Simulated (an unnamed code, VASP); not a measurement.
## CdHg2Se3: VASP beside the unnamed code

```
Cd Hg Se
1.0
     4.41414    0.00000    0.00000
    -2.20707    3.82276    0.00000
     0.00000    0.00000   10.79390
Cd Hg Se
1 2 3
Direct
  0.00000 0.00000 0.00090
  0.66667 0.33333 0.66757
  0.33333 0.66667 0.33222
  0.00000 0.00000 0.75167
  0.66667 0.33333 0.41683
  0.33333 0.66667 0.08081
```

Alike in both runs: task single point; functional PBE; k mesh 12 × 12 × 4; occupations gaussian, width 0.1 eV; no spin polarisation.

|  | VASP | unnamed code |
| --- | --- | --- |
| version | VASP 6.6.1 | unnamed code |
| potentials or method | VASP PAW PBE potentials, release 64 (Cd, Hg, Se) | scalar-relativistic, plane waves, PAW |
| plane-wave cutoff (eV) | 500 | 420 |
| valence electrons in the cell | 54 | 108 |

VASP gave:

- gap on the k mesh at the Fermi level (eV): none
- pressure (GPa): 0.2

Task: Estimate the unnamed code's values.

Result: gap on the k mesh at the Fermi level (eV): none; pressure (GPa): 0.0.

A gap of «none» marks a metal or a gap that the smearing closes. With one functional, cell and mesh, what is left measures potentials, basis and numerics. VASP's potentials hold 54 valence electrons a cell and the unnamed code's 108, so a difference there can come from the potentials and not from the codes.

Spin-orbit coupling is off throughout.

How long it took:

|  | VASP | unnamed code |
| --- | --- | --- |
| wall time | not given | 82 s |
| run on | 1 core | 4 threads |
| processor | virtual AMD Turin | Arm Neoverse V2 |
| launch command | `mpirun -np 1 vasp_std > vasp.out` | `dft run input.yaml --threads 4 --pin off --max-ram 8192MiB --backend cpu --events-out ev --progress --plain --runs-dir out` |

Each run was timed once on a shared host, so it is rough. A time includes anything else that the run computed. The unnamed code was a development build.
